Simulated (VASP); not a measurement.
Write the native input for VASP 6.6.1 that does the following.

| Item | Value |
| --- | --- |
| Task | single point |
| Functional | PBEsol |
| Potentials or basis | VASP PAW PBE potentials, release 64 (V_sv, Si) |
| Cutoff | 520 eV |
| k mesh | 3 × 3 × 3 |
| Occupations | gaussian, width 0.05 eV |
| Spin | collinear spin, ferromagnetic start |
| Starting moments | [2.41, 0.02, 0.01, 0.01, 0.01, 0.01, 0.01, 0.01, 0.0, 0.02, 0.02, 0.02, 0.0, 0.02, 0.0, 0.0, 0.0] μB |
| Hubbard terms | V d U = 3.0 eV |
| Dipole correction | no |
| Further INCAR settings | LREAL = Auto; ALGO = Normal; EDIFF = 1e-07; NBANDS = 56 |

The structure of VSi16 lies in POSCAR:

```
VSi16
1.0
    0.0000000000      5.4370000000      5.4370000000
    5.4370000000      0.0000000000      5.4370000000
    5.4370000000      5.4370000000      0.0000000000
V Si
1 16
Direct
    0.2500000000      0.2500000000      0.2500000000
    1.0000000000      1.0000000000      0.0000000000
    0.9982754286      0.9982754286      0.5017245714
    0.9982754286      0.5017245714      0.9982754286
    0.9982754286      0.5017245714      0.5017245714
    0.5017245714      0.9982754286      0.9982754286
    0.5017245714      0.9982754286      0.5017245714
    0.5017245714      0.5017245714      0.9982754286
    0.5000000000      0.5000000000      0.5000000000
    0.1202329609      0.1202329609      0.1202329609
    0.1202329609      0.1202329609      0.6393011174
    0.1202329609      0.6393011174      0.1202329609
    0.1280489191      0.6239836936      0.6239836936
    0.6393011174      0.1202329609      0.1202329609
    0.6239836936      0.1280489191      0.6239836936
    0.6239836936      0.6239836936      0.1280489191
    0.6239836936      0.6239836936      0.6239836936
```

These files were run (other wordings do the same):

INCAR

```
PREC = Accurate
ENCUT = 520
EDIFF = 1E-7
ISMEAR = 0
SIGMA = 0.05
LREAL = Auto
LASPH = T
NELM = 150
ALGO = Normal
ISIF = 2
LWAVE = F
LCHARG = T
ISPIN = 2
MAGMOM = 2.41 0.02 0.01 0.01 0.01 0.01 0.01 0.01 0 0.02 0.02 0.02 0 0.02 0 0 0
LORBIT = 11
LMAXMIX = 4
LDAU = T
LDAUTYPE = 2
LDAUL = 2 -1
LDAUU = 3 0
LDAUJ = 0 0
LDAUPRINT = 1
GGA = PS
LELF = T
LVHAR = T
NBANDS = 56
```

KPOINTS

```
Automatic mesh
0
Gamma
  3 3 3
```

Potentials or basis: VASP PAW PBE potentials, release 64 (V_sv, Si).

Command:

```sh
$ cat potpaw_PBE.64/V_sv/POTCAR potpaw_PBE.64/Si/POTCAR > POTCAR
$ mpirun -np 1 vasp_std > vasp.out
```

Results of the run:

```
Pressure                                              : 1.5 GPa
Largest force                                         : 0.080 eV/Å
Net moment                                            : 3.74 μB per cell
Site moments                                          : V +2.52; Si +0.01, +0.00, -0.00 (each value once) μB
Valence electrons inside the program's atomic spheres : V 11.69; Si 1.72, 1.67, 1.70, 1.68 (each value once)
```

Caveat: the PAW data sets were made with another functional, which shifts forces and pressure a little; the U is typed as a test and isn't derived for this compound.

It took 4.6 min on 1 thread of Intel(R) Xeon(R) 6975P-C (Granite Rapids) (shared host), peak memory 0.66 GiB.
